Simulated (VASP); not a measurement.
Runs of VASP 6.6.1 on Mg. The structure is that of space group P6_3/mmc (No. 194), or close to it. The cells are those of the table. 

| task | cell | gap on the mesh (eV) | pressure (GPa) |
| --- | --- | --- | --- |
| relaxation of cell and atoms | relaxed to 6 GPa from a = 3.209, b = 3.209, c = 5.210 Å, angles 90.0, 90.0, 120.0°, 2 atoms | none | 6.0 |
| single point | a = 3.131, b = 3.131, c = 5.060 Å, angles 90.0, 90.0, 120.0°, 2 atoms | none | (a) |
| single point | a = 3.087, b = 3.087, c = 4.991 Å, angles 90.0, 90.0, 120.0°, 2 atoms | none | 4.0 |
| relaxation of cell and atoms | relaxed from a = 3.209, b = 3.209, c = 5.210 Å, angles 90.0, 90.0, 120.0°, 2 atoms | none | 0.0 |

Alike in all rows: level PBEsol; potentials or basis VASP PAW PBE potentials, release 64 (Mg); no spin polarisation; k mesh 13 × 13 × 7; cutoff (eV) 600; smearing fermi-dirac 0.1 eV.

Problem. Fill in the values left out.

Solution. (a) 2.0.

Caveats: the PAW data sets were made with another functional, which shifts forces and pressure a little; the cell is relaxed towards a set pressure, so the run minimises the enthalpy, not the energy (at least some runs); the cell stands under pressure (at least some runs).

A gap of «none» marks levels without a gap at the run's occupations.

Wall time of the runs with 2 atoms in the input: PBEsol single point (2 runs), 18 to 63 s each; PBEsol cell relaxation (2 runs), 58 to 69 s each. They ran on one MPI rank of Intel Xeon (Emerald Rapids) or Intel Xeon 8481C. Launch command: `mpirun -np 1 vasp_std > vasp.out`. The times give a sense of scale, and aren't a controlled comparison. The hosts were shared with other jobs, which can slow a run.
